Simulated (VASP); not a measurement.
# ZnSnO2 (P4/mmm) in VASP: relaxation of cell and atoms with PBE

Aim: the relaxation of cell and atoms of ZnSnO2 with PBE.

Everything below comes from runs of VASP 6.6.1. Logs are shortened: lines on timing, memory, paths and dates and some standing lists are left out, and cuts for length are marked.

### Step 1. The cell of the first run

It takes space group P4/mmm (No. 123, tetragonal). The conventional cell has a = 2.894 Å, b = 2.894 Å, c = 5.995 Å, α = 90.00°, β = 90.00°, γ = 90.00°. Within 3.2 Å of Zn (site symmetry 4/mmm) lie 8 O at 2.42 Å and 4 Zn at 2.89 Å and 2 Sn at 3.00 Å. Sn (site symmetry 4/mmm) has 8 O at 2.66 Å and 4 Sn at 2.89 Å and 2 Zn at 3.00 Å within 3.5 Å. O (site symmetry 4mm) has 4 Zn at 2.42 Å and 5 O at 2.59 to 2.89 Å and 4 Sn at 2.66 Å within 3.2 Å.

### Step 2. Relaxation of cell and atoms, PBE

Contents of INCAR:

```
PREC     = Accurate       # precision mode
ENCUT    = 600            # plane-wave cutoff, eV
EDIFF    = 1E-7           # SCF threshold, eV
ISMEAR   = 0              # smearing method
SIGMA    = 0.1            # smearing width, eV
LREAL    = F              # projectors in reciprocal space
LASPH    = T              # aspherical terms in the spheres
NELM     = 120            # most SCF steps
ALGO     = Normal         # electronic algorithm
ISIF     = 3              # what is computed and relaxed
LWAVE    = F              # write WAVECAR
LCHARG   = F              # write CHGCAR
GGA      = PE             # functional
IBRION   = 2              # ionic algorithm
NSW      = 100            # ionic steps
EDIFFG   = -0.01          # ionic threshold
GGA_COMPAT= F            
NELMIN   = 4
```

Contents of KPOINTS:

```
regular mesh
0
Gamma
  16 16 8
```

Contents of POSCAR:

```
ZnSnO2
1.0
    2.8940461919      0.0000000000      0.0000000000
    0.0000000000      2.8940461919      0.0000000000
    0.0000000000      0.0000000000      5.9947465572
Zn Sn O
1 1 2
Direct
    0.0000000000      0.0000000000      0.5000000000
    0.0000000000      0.0000000000      0.0000000000
    0.5000000000      0.5000000000      0.2842041156
    0.5000000000      0.5000000000      0.7157958844
```

Potentials or basis: VASP PAW PBE potentials, release 64 (Zn, Sn_d, O).

Launch:

```
$ cat potpaw_PBE.64/Zn/POTCAR potpaw_PBE.64/Sn_d/POTCAR potpaw_PBE.64/O/POTCAR > POTCAR
$ mpirun -np 1 vasp_std > vasp.out
```

OUTCAR:

```text
PREC = Accurate
   ENCUT = 600
   EDIFF = 1E-7
   ISMEAR = 0
   LREAL = F
   LASPH = T
   NELM = 120
   ISIF = 3
   GGA = PE
   IBRION = 2
   NSW = 100
   EDIFFG = -0.01
   NELMIN = 4

 ion  position               nearest neighbor table
   1  0.000  0.000  0.500-   3 2.42   4 2.42   3 2.42   4 2.42   3 2.42   4 2.42   3 2.42   4 2.42
                             2 3.00   2 3.00
   2  0.000  0.000  0.000-   3 2.66   4 2.66   3 2.66   4 2.66   3 2.66   4 2.66   3 2.66   4 2.66
                             1 3.00   1 3.00
   3  0.500  0.500  0.284-   1 2.42   1 2.42   1 2.42   1 2.42   2 2.66   2 2.66   2 2.66   2 2.66

   4  0.500  0.500  0.716-   1 2.42   1 2.42   1 2.42   1 2.42   2 2.66   2 2.66   2 2.66   2 2.66

  LATTYP: Found a simple tetragonal cell.
 ALAT       =     2.8940461919
 C/A-ratio  =     2.0714066603

  Lattice vectors:

 A1 = (   2.8940461919,   0.0000000000,   0.0000000000)
 A2 = (   0.0000000000,   2.8940461919,   0.0000000000)
 A3 = (   0.0000000000,   0.0000000000,   5.9947465572)

Analysis of symmetry for initial positions (statically):
=====================================================================
 Subroutine PRICEL returns:
 Original cell was already a primitive cell.

 Routine SETGRP: Setting up the symmetry group for a
 simple tetragonal supercell.

 Subroutine GETGRP returns: Found 16 space group operations
 (whereof 16 operations were pure point group operations)
 out of a pool of 16 trial point group operations.

The static configuration has the point symmetry D_4h.

Analysis of symmetry for dynamics (positions and initial velocities):
=====================================================================
 Subroutine PRICEL returns:
 Original cell was already a primitive cell.

 Routine SETGRP: Setting up the symmetry group for a
 simple tetragonal supercell.

 Subroutine GETGRP returns: Found 16 space group operations
 (whereof 16 operations were pure point group operations)
 out of a pool of 16 trial point group operations.

The dynamic configuration has the point symmetry D_4h.

 Subroutine INISYM returns: Found 16 space group operations
 (whereof 16 operations are pure point group operations),
 and found     1 'primitive' translations

----------------------------------------------------------------------------------------

                                     Primitive cell
[... 96 lines left out ...]
   LREAL  =      F    real-space projection
   EDIFFG = -.1E-01   stopping-criterion for IOM
   NSW    =    100    number of steps for IOM
   IBRION =      2    ionic relax: 0-MD 1-quasi-New 2-CG
   NFREE  =      1    steps in history (QN), initial steepest desc. (CG)
   ISIF   =      3    stress and relaxation
   ISYM   =      2    0-nonsym 1-usesym 2-fastsym
   POTIM  = 0.5000    time-step for ionic-motion
   TEBEG  =    0.0;   TEEND  =   0.0 temperature during run
   PSTRESS=    0.0 pullay stress
   NELECT =      38.0000    total number of electrons
   NUPDOWN=      -1.0000    fix difference up-down
   EMIN   =  10.00;   EMAX   =-10.00  energy-range for DOS
   EFERMI =   0.00;   METHOD = LEGACY
   ISMEAR =     0;   SIGMA  =   0.10  broadening in eV -4-tet -1-fermi 0-gaus
   EFERMI_NEDOS =   21; number of points for ismear=-14 and -15
   IALGO  =     38    algorithm
   IMIX   =      4    mixing-type and parameters
     AMIX     =   0.40;   BMIX     =  1.00
     AMIX_MAG =   1.60;   BMIX_MAG =  1.00
  volume/ion in A,a.u.               =      12.55        84.71
  Fermi-wavevector in a.u.,A,eV,Ry     =   1.491908  2.819298 30.283714  2.225790
  Thomas-Fermi vector in A             =   2.604504
   LORBIT       =      0    0 simple, 1 ext, 2 COOP (PROOUT), +10 PAW based schemes
   GGA     = PE    functional components
   LHFCALC =     F    Hartree Fock is set to
   AEXX    =    0.0000 exact exchange contribution
   IVDW    =     0    specifies the selected vdW correction
   LEPSILON=     F    determine dielectric tensor
   LRPA    =     F    only Hartree local field effects (RPA)
 conjugate gradient relaxation of ions
 non-spin polarized calculation
 Gauss-broadening in eV      SIGMA  =   0.10
  energy-cutoff  :      600.00
  volume of cell :       50.21
 maximum number of plane-waves:      1699
 NGX is ok and might be reduce to    24
   NGX = 11   NGY = 11   NGZ = 23

--------------------------------------- Ionic step        1  -------------------------------------------

 number of electron      38.0000001 magnetization

 Free energy of the ion-electron system (eV)
  ---------------------------------------------------
  ext. energy  EPLUGINS =         0.00000000
  ---------------------------------------------------
  free energy    TOTEN  =       -16.79694170 eV

  energy without entropy =      -16.79525448  energy(sigma->0) =      -16.79609809

------------------------ aborting loop because EDIFF is reached ----------------------------------------

  FORCE on cell =-STRESS in cart. coord.  units (eV):
  Direction    XX          YY          ZZ          XY          YZ          ZX
  --------------------------------------------------------------------------------------
  -------------------------------------------------------------------------------------
  Total        0.0636789      0.0636789     -0.0246562      0.0000000      0.0000000      0.0000000
  in kB        2.0320035      2.0320035     -0.7867836      0.0000000      0.0000000      0.0000000
  external PRESSURE =       1.0924078 kB  Pullay stress =       0.0000000 kB
[... 101 lines left out ...]
--------------------------------------- Ionic step        4  -------------------------------------------

 number of electron      37.9999996 magnetization

 Free energy of the ion-electron system (eV)
  ---------------------------------------------------
  ext. energy  EPLUGINS =         0.00000000
  ---------------------------------------------------
  free energy    TOTEN  =       -16.79738032 eV

  energy without entropy =      -16.79564382  energy(sigma->0) =      -16.79651207

 E-fermi :   6.4348     XC(G=0): -11.7506

 val. band max:        6.4311736570   @ k =   0.1875   0.1875   0.5000
 cond. band min:       6.4372733555   @ k =   0.1875   0.1250   0.5000
 fundamental gap:      0.0060996985
 Fermi energy:         6.4348274589

 k-point     1 :       0.0000    0.0000    0.0000
  band No.  band energies     occupation
      1     -15.6557      2.00000
      2     -15.3639      2.00000
      3     -15.0543      2.00000
      4     -15.0543      2.00000
      5     -15.0052      2.00000
      6     -12.0195      2.00000
[... 613 lines left out ...]
     22      11.1973      0.00000
     23      13.1176      0.00000

 [... further k-points ...]
[... 5 lines left out ...]
  --------------------------------------------------------------------------------------
  -------------------------------------------------------------------------------------
  Total        0.0127526      0.0127526      0.0233705      0.0000000      0.0000000      0.0000000
  in kB        0.4065642      0.4065642      0.7450705      0.0000000      0.0000000      0.0000000
  external PRESSURE =       0.5193996 kB  Pullay stress =       0.0000000 kB
[... 19 lines left out ...]
  FREE ENERGIE OF THE ION-ELECTRON SYSTEM (eV)
  ---------------------------------------------------
  free  energy   TOTEN  =       -16.7973803187 eV

  energy  without entropy=      -16.7956438233  energy(sigma->0) =      -16.79651207

 reached required accuracy - stopping structural energy minimisation
```

OSZICAR:

```text
N       E                     dE             d eps       ncg     rms          rms(c)
DAV:   1     0.365373359922E+03    0.36537E+03   -0.21289E+04 10585   0.282E+03
DAV:   2     0.269929318855E+02   -0.33838E+03   -0.33017E+03 10988   0.574E+02
DAV:   3    -0.189610573191E+02   -0.45954E+02   -0.44997E+02 12265   0.184E+02
DAV:   4    -0.204617023558E+02   -0.15006E+01   -0.14972E+01 11316   0.363E+01
[... 34 lines left out ...]
DAV:   3    -0.167974116887E+02    0.11916E-03   -0.26522E-04 14091   0.273E-01    0.411E-02
DAV:   4    -0.167973818689E+02    0.29820E-04   -0.71895E-05 14794   0.989E-02    0.107E-02
DAV:   5    -0.167973799697E+02    0.18992E-05   -0.36027E-06 14902   0.240E-02    0.384E-03
DAV:   6    -0.167973802299E+02   -0.26019E-06   -0.10617E-06 14837   0.154E-02    0.980E-04
DAV:   7    -0.167973803187E+02   -0.88879E-07   -0.20162E-07  7867   0.519E-03
   4 F= -.16797380E+02 E0= -.16796512E+02  d E =-.342190E-04
```

CONTCAR:

```text
ZnSnO2
   1.00000000000000
     2.8972473820085298    0.0000000000000000    0.0000000000000000
     0.0000000000000000    2.8972473820085298    0.0000000000000000
     0.0000000000000000    0.0000000000000000    5.9870135086110752
  Zn              Sn              O
     1     1     2
Direct
     0.0000000000000000    0.0000000000000000    0.5000000000000000
     0.0000000000000000    0.0000000000000000    1.0000000000000000
     0.5000000000000000    0.5000000000000000    0.2830444250377731
     0.5000000000000000    0.5000000000000000    0.7169555749622271

  0.00000000E+00  0.00000000E+00  0.00000000E+00
  0.00000000E+00  0.00000000E+00  0.00000000E+00
  0.00000000E+00  0.00000000E+00  0.00000000E+00
  0.00000000E+00  0.00000000E+00  0.00000000E+00
```

It took 15 min on 1 thread of Intel Xeon 8259CL, shared host; peak memory 0.45 GiB.

Results:

```yaml
Free_energy: -16.7974 eV
Relaxed_volume: 12.56 Å³/atom
Relaxed_cell: a = 2.897 Å, b = 2.897 Å, c = 5.987 Å, α = 90.00°, β = 90.00°, γ = 90.00°
Space_group_after_relaxing_to_0.05_Å: P4/mmm (No. 123)
Energy_gained_by_relaxing: 0.1 meV/atom
Ionic_steps: 4
Pressure_after_relaxing: 0.1 GPa
Largest_force_after_relaxing: 0.003 eV/Å
Band_gap_on_the_k_mesh: zero (band 19 reaches 6.44 eV, above the bottom of band 20 at 5.80 eV)
```

Forces on the atoms (eV/Å):
```
Zn   0.000  0.000  0.000
Sn   0.000  0.000  0.000
O    0.000  0.000  0.003
O    0.000  0.000 -0.003
```

The path:
| step | energy change (eV) | largest force (eV/Å) | pressure (GPa) | volume (Å³) |
| --- | --- | --- | --- | --- |
| 1 | 0.0000 | 0.0539 | 0.11 | 50.21 |
| 2 | -0.0003 | 0.0341 | -0.01 | 50.27 |
| 3 | -0.0004 | 0.0125 | -0.15 | 50.34 |
| 4 | -0.0004 | 0.0034 | 0.05 | 50.26 |

Final structure:
```yaml
crystal:
  lattice:
    - [2.89725, 0.00000, 0.00000]
    - [0.00000, 2.89725, 0.00000]
    - [0.00000, 0.00000, 5.98701]
  atoms:
    - { symbol: Zn, position: [0.00000, 0.00000, 0.50000] }
    - { symbol: Sn, position: [0.00000, 0.00000, 0.00000] }
    - { symbol: O, position: [0.50000, 0.50000, 0.28304] }
    - { symbol: O, position: [0.50000, 0.50000, 0.71696] }
```

Caveat: spin-orbit coupling is left out, which moves the levels of the heavy elements.
